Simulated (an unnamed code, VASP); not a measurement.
Two plane-wave programs on Al9H

```
Al H
1.0
     2.85432    0.00000    0.00000
    -1.42716    9.70333    0.00000
     0.00000    0.00000   21.79027
Al H
9 1
Direct
  0.53245 0.06490 0.18357
  0.67097 0.34194 0.22928
  0.29867 0.59735 0.23842
  0.92638 0.85275 0.24756
  0.06397 0.12774 0.29371
  0.19959 0.40427 0.34526
  0.82885 0.65971 0.35245
  0.45264 0.91113 0.36076
  0.59252 0.18146 0.40340
  0.09252 0.68146 0.55347
```

Alike in both runs: task single point; functional PBE; k mesh 9 × 3 × 1; occupations gaussian, width 0.1 eV; no spin polarisation.

|  | VASP | unnamed code |
| --- | --- | --- |
| version | VASP 6.6.1 | unnamed code |
| potentials or method | VASP PAW PBE potentials, release 64 (Al, H) | scalar-relativistic, plane waves, PAW |
| plane-wave cutoff (eV) | 520 | 420 |
| valence electrons in the cell | 28 | 28 |

```tsv
	VASP	unnamed code	unnamed code less VASP
gap on the k mesh at the Fermi level (eV)	none	none	-
rms of the force components (eV/Å)	0.076	0.076	+0.0001
work function, face that differs most (eV)	4.15	4.15	-0.001
```

Atom by atom the forces differ by 0.001 eV/Å (rms over components). A gap of «none» marks a metal or a gap that the smearing closes.

Cost of the runs:

|  | VASP | unnamed code |
| --- | --- | --- |
| wall time | not given | 16 s |
| run on | 1 core | 1 thread |
| processor | AMD EPYC 7R13 (Zen 3) | Intel Xeon 6975P-C (Granite Rapids) |
| launch command | `mpirun -np 1 vasp_std > vasp.out` | `dft run input.yaml --threads 1 --pin off --max-ram 3072MiB --backend cpu --events-out ev --progress --plain --runs-dir out` |

Each time is that of a single run on a host shared with other jobs, which can slow it. A run may also have computed things that aren't shown. The unnamed code was a development build.
